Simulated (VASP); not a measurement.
# RbVS3 (Pm-3m) in VASP: a series of runs, part 2 of 2

VASP 6.6.1.

### Step 3. Relaxation of cell and atoms, PBE

This run uses another cell than the first one, of 21.18 Å³/atom.

File INCAR:

```
SYSTEM = RbVS3
  PREC = Accurate
  ENCUT = 600
  EDIFF = 1E-6
  ISMEAR = 0
  SIGMA = 0.1
  LREAL = .False.
  LASPH = .True.
  NELM = 100
  ALGO = Normal
  ISIF = 3
  LWAVE = .False.
  LCHARG = .False.
  GGA = PE
  IBRION = 2
  NSW = 100
  EDIFFG = -0.01
```

File KPOINTS:

```
regular mesh
0
Gamma
  8 8 8
  0 0 0
```

File POSCAR:

```
RbVS3
1.0
    4.7308394600      0.0000000000      0.0000000000
    0.0000000000      4.7308394600      0.0000000000
    0.0000000000      0.0000000000      4.7308394600
Rb V S
1 1 3
Direct
    0.0000000000      0.0000000000      0.0000000000
    0.5000000000      0.5000000000      0.5000000000
    0.5000000000      0.5000000000      0.0000000000
    0.0000000000      0.5000000000      0.5000000000
    0.5000000000      0.0000000000      0.5000000000
```

Potentials or basis: VASP PAW PBE potentials, release 64 (Rb_sv, V_sv, S).

Started as:

```console
> cat potpaw_PBE.64/Rb_sv/POTCAR potpaw_PBE.64/V_sv/POTCAR potpaw_PBE.64/S/POTCAR > POTCAR
> mpirun -np 1 vasp_std > vasp.out
```

OUTCAR:

```text
SYSTEM = RbVS3
   PREC = Accurate
   ENCUT = 600
   EDIFF = 1E-6
   ISMEAR = 0
   LREAL = .False.
   LASPH = .True.
   NELM = 100
   ISIF = 3
   GGA = PE
   IBRION = 2
   NSW = 100
   EDIFFG = -0.01

 ion  position               nearest neighbor table
   1  0.000  0.000  0.000-   3 3.35   4 3.35   5 3.35   4 3.35   5 3.35   3 3.35   4 3.35   4 3.35
                             3 3.35   5 3.35   5 3.35   3 3.35   2 4.10   2 4.10   2 4.10   2 4.10
   2  0.500  0.500  0.500-   3 2.37   4 2.37   5 2.37   3 2.37   5 2.37   4 2.37   1 4.10   1 4.10
                             1 4.10   1 4.10   1 4.10   1 4.10   1 4.10   1 4.10
   3  0.500  0.500  0.000-   2 2.37   2 2.37   1 3.35   1 3.35   1 3.35   1 3.35
   4  0.000  0.500  0.500-   2 2.37   2 2.37   1 3.35   1 3.35   1 3.35   1 3.35
   5  0.500  0.000  0.500-   2 2.37   2 2.37   1 3.35   1 3.35   1 3.35   1 3.35

  LATTYP: Found a simple cubic cell.
 ALAT       =     4.7308394600

  Lattice vectors:

 A1 = (   4.7308394600,   0.0000000000,   0.0000000000)
 A2 = (   0.0000000000,   4.7308394600,   0.0000000000)
 A3 = (   0.0000000000,   0.0000000000,   4.7308394600)

Analysis of symmetry for initial positions (statically):
=====================================================================
 Subroutine PRICEL returns:
 Original cell was already a primitive cell.

 Routine SETGRP: Setting up the symmetry group for a
 simple cubic supercell.

 Subroutine GETGRP returns: Found 48 space group operations
 (whereof 48 operations were pure point group operations)
 out of a pool of 48 trial point group operations.

The static configuration has the point symmetry O_h .

Analysis of symmetry for dynamics (positions and initial velocities):
=====================================================================
 Subroutine PRICEL returns:
 Original cell was already a primitive cell.

 Routine SETGRP: Setting up the symmetry group for a
 simple cubic supercell.

 Subroutine GETGRP returns: Found 48 space group operations
 (whereof 48 operations were pure point group operations)
 out of a pool of 48 trial point group operations.

The dynamic configuration has the point symmetry O_h .

 Subroutine INISYM returns: Found 48 space group operations
 (whereof 48 operations are pure point group operations),
 and found     1 'primitive' translations

----------------------------------------------------------------------------------------

                                     Primitive cell

  volume of cell :     105.8802

  direct lattice vectors                    reciprocal lattice vectors
     4.730839460  0.000000000  0.000000000     0.211378976  0.000000000  0.000000000
     0.000000000  4.730839460  0.000000000     0.000000000  0.211378976  0.000000000
     0.000000000  0.000000000  4.730839460     0.000000000  0.000000000  0.211378976

  length of vectors
     4.730839460  4.730839460  4.730839460     0.211378976  0.211378976  0.211378976

  position of ions in fractional coordinates (direct lattice)
     0.000000000  0.000000000  0.000000000
     0.500000000  0.500000000  0.500000000
     0.500000000  0.500000000  0.000000000
     0.000000000  0.500000000  0.500000000
     0.500000000  0.000000000  0.500000000

  ion indices of the primitive-cell ions
[... 37 lines left out ...]
  0.250000  0.000000  0.000000      6.000000
  0.375000  0.000000  0.000000      6.000000
  0.500000  0.000000  0.000000      3.000000
  0.125000  0.125000  0.000000     12.000000
[... 16 lines left out ...]
  0.375000  0.375000  0.125000     24.000000
  0.500000  0.375000  0.125000     24.000000
 [... further k-points ...]
   k-points           NKPTS =     35   k-points in BZ     NKDIM =     35   number of bands    NBANDS=     24
   number of dos      NEDOS =    301   number of ions     NIONS =      5
   total plane-waves  NPLWV =  64000
   dimension x,y,z NGX =    40 NGY =   40 NGZ =   40
   dimension x,y,z NGXF=    80 NGYF=   80 NGZF=   80
   ions per type =               1   1   3
   NGX,Y,Z   is equivalent  to a cutoff of  14.06, 14.06, 14.06 a.u.
   NGXF,Y,Z  is equivalent  to a cutoff of  28.11, 28.11, 28.11 a.u.
 SYSTEM =  RbVS3
   PREC   = accura    normal or accurate (medium, high low for compatibility)
   ISTART =      0    job   : 0-new  1-cont  2-samecut
   ICHARG =      2    charge: 1-file 2-atom 10-const
   ISPIN  =      1    spin polarized calculation?
   LNONCOLLINEAR =      F non collinear calculations
   LSORBIT =      F    spin-orbit coupling
   LASPH  =      T    aspherical Exc in radial PAW
   ENCUT  =  600.0 eV  44.10 Ry    6.64 a.u.   9.45  9.45  9.45*2*pi/ulx,y,z
   NELM   =    100;   NELMIN=  2; NELMDL= -5     # of ELM steps
   EDIFF  = 0.1E-05   stopping-criterion for ELM
   LREAL  =      F    real-space projection
   EDIFFG = -.1E-01   stopping-criterion for IOM
   NSW    =    100    number of steps for IOM
   IBRION =      2    ionic relax: 0-MD 1-quasi-New 2-CG
   NFREE  =      1    steps in history (QN), initial steepest desc. (CG)
   ISIF   =      3    stress and relaxation
   ISYM   =      2    0-nonsym 1-usesym 2-fastsym
   POTIM  = 0.5000    time-step for ionic-motion
   TEBEG  =    0.0;   TEEND  =   0.0 temperature during run
   PSTRESS=    0.0 pullay stress
   NELECT =      40.0000    total number of electrons
   NUPDOWN=      -1.0000    fix difference up-down
   EMIN   =  10.00;   EMAX   =-10.00  energy-range for DOS
   EFERMI =   0.00;   METHOD = LEGACY
   ISMEAR =     0;   SIGMA  =   0.10  broadening in eV -4-tet -1-fermi 0-gaus
   EFERMI_NEDOS =   21; number of points for ismear=-14 and -15
   IALGO  =     38    algorithm
   IMIX   =      4    mixing-type and parameters
     AMIX     =   0.40;   BMIX     =  1.00
     AMIX_MAG =   1.60;   BMIX_MAG =  1.00
  volume/ion in A,a.u.               =      21.18       142.90
  Fermi-wavevector in a.u.,A,eV,Ry     =   1.183468  2.236431 19.056281  1.400597
  Thomas-Fermi vector in A             =   2.319702
   LORBIT       =      0    0 simple, 1 ext, 2 COOP (PROOUT), +10 PAW based schemes
   GGA     = PE    functional components
   LHFCALC =     F    Hartree Fock is set to
   AEXX    =    0.0000 exact exchange contribution
   IVDW    =     0    specifies the selected vdW correction
   LEPSILON=     F    determine dielectric tensor
   LRPA    =     F    only Hartree local field effects (RPA)
 conjugate gradient relaxation of ions
 non-spin polarized calculation
 Gauss-broadening in eV      SIGMA  =   0.10
  energy-cutoff  :      600.00
  volume of cell :      105.88
 maximum number of plane-waves:      3575
 NGX is ok and might be reduce to    40
   NGX = 19   NGY = 19   NGZ = 19

--------------------------------------- Ionic step        1  -------------------------------------------

 number of electron      39.9999986 magnetization

 Free energy of the ion-electron system (eV)
  ---------------------------------------------------
  ext. energy  EPLUGINS =         0.00000000
  ---------------------------------------------------
  free energy    TOTEN  =       -25.73776205 eV

  energy without entropy =      -25.70876694  energy(sigma->0) =      -25.72326450

------------------------ aborting loop because EDIFF is reached ----------------------------------------

  FORCE on cell =-STRESS in cart. coord.  units (eV):
  Direction    XX          YY          ZZ          XY          YZ          ZX
  --------------------------------------------------------------------------------------
  -------------------------------------------------------------------------------------
  Total       -0.2417718     -0.2417718     -0.2417718     -0.0000000     -0.0000000     -0.0000000
  in kB       -3.6584879     -3.6584879     -3.6584879     -0.0000000     -0.0000000     -0.0000000
  external PRESSURE =      -3.6584879 kB  Pullay stress =       0.0000000 kB
[... 65 lines left out ...]
--------------------------------------- Ionic step        3  -------------------------------------------

 number of electron      39.9999988 magnetization

 Free energy of the ion-electron system (eV)
  ---------------------------------------------------
  ext. energy  EPLUGINS =         0.00000000
  ---------------------------------------------------
  free energy    TOTEN  =       -25.73839653 eV

  energy without entropy =      -25.70957526  energy(sigma->0) =      -25.72398590

 E-fermi :   3.9549     XC(G=0):  -9.7889

 val. band max:        3.9477718154   @ k =   0.1250   0.1250   0.1250
 cond. band min:       3.9605073400   @ k =   0.1250   0.1250   0.1250
 fundamental gap:      0.0127355246
 Fermi energy:         3.9548676644

 k-point     1 :       0.0000    0.0000    0.0000
  band No.  band energies     occupation
      1     -61.2896      2.00000
      2     -35.1030      2.00000
      3     -35.1030      2.00000
      4     -35.1030      2.00000
      5     -21.5438      2.00000
      6      -9.3909      2.00000
[... 637 lines left out ...]
     23       4.9403      0.00000
     24       5.5379      0.00000

 [... further k-points ...]
[... 5 lines left out ...]
  --------------------------------------------------------------------------------------
  -------------------------------------------------------------------------------------
  Total       -0.0000291     -0.0000291     -0.0000291      0.0000000      0.0000000      0.0000000
  in kB       -0.0004434     -0.0004434     -0.0004434      0.0000000      0.0000000      0.0000000
  external PRESSURE =      -0.0004434 kB  Pullay stress =       0.0000000 kB
[... 20 lines left out ...]
  FREE ENERGIE OF THE ION-ELECTRON SYSTEM (eV)
  ---------------------------------------------------
  free  energy   TOTEN  =       -25.7383965260 eV

  energy  without entropy=      -25.7095752648  energy(sigma->0) =      -25.72398590

 reached required accuracy - stopping structural energy minimisation
```

OSZICAR:

```text
N       E                     dE             d eps       ncg     rms          rms(c)
DAV:   1     0.375056408643E+03    0.37506E+03   -0.22659E+04  1768   0.175E+03
DAV:   2    -0.189383802813E+01   -0.37695E+03   -0.37342E+03  2072   0.395E+02
DAV:   3    -0.324582944608E+02   -0.30564E+02   -0.29398E+02  2080   0.102E+02
[... 30 lines left out ...]
DAV:   3    -0.257384442852E+02    0.23122E-01   -0.89874E-02  2120   0.169E+00    0.766E-02
DAV:   4    -0.257384053631E+02    0.38922E-04   -0.11497E-03  1696   0.204E-01    0.374E-02
DAV:   5    -0.257384008994E+02    0.44637E-05   -0.31804E-05  2128   0.306E-02    0.229E-02
DAV:   6    -0.257383966305E+02    0.42689E-05   -0.61227E-06  2112   0.142E-02    0.479E-03
DAV:   7    -0.257383965260E+02    0.10448E-06   -0.14035E-06   944   0.673E-03
   3 F= -.25738397E+02 E0= -.25723986E+02  d E =-.634472E-03
```

Wall time 100 s (1 thread of Intel Xeon 6975P-C (Granite Rapids), shared host); peak memory 0.32 GiB.

What came out:

| Property | Result |
| --- | --- |
| Free energy | -25.7384 eV |
| Relaxed volume | 21.06 Å³/atom |
| Relaxed cell | a = 4.722 Å, b = 4.722 Å, c = 4.722 Å, α = 90.00°, β = 90.00°, γ = 90.00° |
| Space group after relaxing (to 0.1 Å) | Pm-3m (No. 221) |
| Energy gained by relaxing | 0.1 meV/atom |
| Ionic steps | 3 |
| Pressure after relaxing | 0.0 GPa |
| Band gap on the k mesh | zero (bands 20 and 21 overlap by 0.97 eV) |

Step by step:
```csv
step,energy change (eV),largest force (eV/Å),pressure (GPa),volume (Å³)
1,0.0000,0.0000,-0.37,105.88
2,-0.0006,0.0000,0.11,105.14
3,-0.0006,0.0000,0.00,105.32
```

Final structure:
```xyz
5
Lattice="4.7225 0.0000 0.0000 0.0000 4.7225 0.0000 0.0000 0.0000 4.7225" Properties=species:S:1:pos:R:3 pbc="T T T"
Rb    0.0000    0.0000    0.0000
V     2.3612    2.3612    2.3612
S     2.3612    2.3612    0.0000
S     0.0000    2.3612    2.3612
S     2.3612    0.0000    2.3612
```

Caveat: the run has no spin polarisation. With open d or f shells a metallic result of PBE can be an artefact of self-interaction; +U or a hybrid may open a gap.

### Step 4. Single point, PBE, collinear spin, ferromagnetic start

This run uses another cell than the first one, of 21.18 Å³/atom.

File INCAR:

```
  ALGO = Normal
  EDIFF = 1E-6
  ENCUT = 520
  GGA = PE
  ISIF = 2
  ISMEAR = 0
  ISPIN = 2
  LASPH = T
  LCHARG = T
  LELF = T
  LMAXMIX = 4
  LORBIT = 11
  LREAL = F
  LVHAR = T
  LWAVE = F
  MAGMOM = 0 2 0 0 0
  NBANDS = 32
  NELM = 150
  PREC = Accurate
  SIGMA = 0.1
```

File KPOINTS:

```
k-points
0
Gamma
  4 4 4
```

POSCAR is that of step 3.

Started as:

```console
> cat potpaw_PBE.64/Rb_sv/POTCAR potpaw_PBE.64/V_sv/POTCAR potpaw_PBE.64/S/POTCAR > POTCAR
> mpirun -np 1 vasp_std > vasp.out
```

Wall time 31 s (1 thread of Intel Xeon 6975P-C (Granite Rapids), shared host); peak memory 0.26 GiB.

It converged, with:

- Free energy: -25.8024 eV
- Pressure: -0.6 GPa
- Band gap on the k mesh: zero (filled and empty bands overlap)
- Net moment: 0.00 μB per cell
- Valence electrons inside the program's atomic spheres: Rb 7.33; V 11.36; S 3.70

Levels at points of the mesh, in eV from the Fermi level:
Spin up:
```tsv
k point	band 18	band 19	band 20	band 21	band 22	band 23
(0.00, 0.00, 0.00)	-0.90	-0.90	-0.90	-0.19	-0.19	-0.19
(0.50, 0.00, 0.00)	-1.77	-0.87	-0.68	-0.68	0.24	0.92
(0.50, 0.50, 0.00)	-1.62	-1.62	0.23	0.78	0.83	0.83
(0.50, 0.50, 0.50)	0.29	0.29	0.29	0.95	0.95	0.95
```
Spin down:
```
           k point  band 17  band 18  band 19  band 20  band 21  band 22  band 23  band 24
(0.00, 0.00, 0.00)    -1.12    -0.90    -0.90    -0.90    -0.19    -0.19    -0.19     0.21
(0.50, 0.00, 0.00)    -2.33    -1.77    -0.87    -0.68    -0.68     0.24     0.92     0.92
(0.50, 0.50, 0.00)    -2.87    -1.62    -1.62     0.23     0.78     0.83     0.83     0.87
(0.50, 0.50, 0.50)    -3.77     0.29     0.29     0.29     0.95     0.95     0.95     4.54
```

Caveat: the moments typed at the start vanished in this run. With open d or f shells a metallic result of PBE can be an artefact of self-interaction; +U or a hybrid may open a gap.

### Step 5. Overview

```tsv
task	spin	cell	k mesh	cutoff (eV)	gap on the mesh (eV)	pressure (GPa)
single point	off	a = 4.721 Å, 5 atoms	8 × 8 × 8	520	none	0.0
relaxation of cell and atoms	off	relaxed from a = 4.731 Å, 5 atoms	8 × 8 × 8	600	none	0.0
single point	collinear, ferromagnetic start	a = 4.731 Å, 5 atoms	4 × 4 × 4	520	none	-0.6
```

Alike in all rows: level PBE; potentials or basis VASP PAW PBE potentials, release 64 (Rb_sv, V_sv, S); smearing gaussian 0.1 eV.

Caveats: the moments typed at the start vanished in this run (at least some runs).

Total energies depend on the potentials used, so only differences within one code and one set of settings carry meaning.

The gap in the log of VASP goes by the Fermi energy; the results here count the filled bands.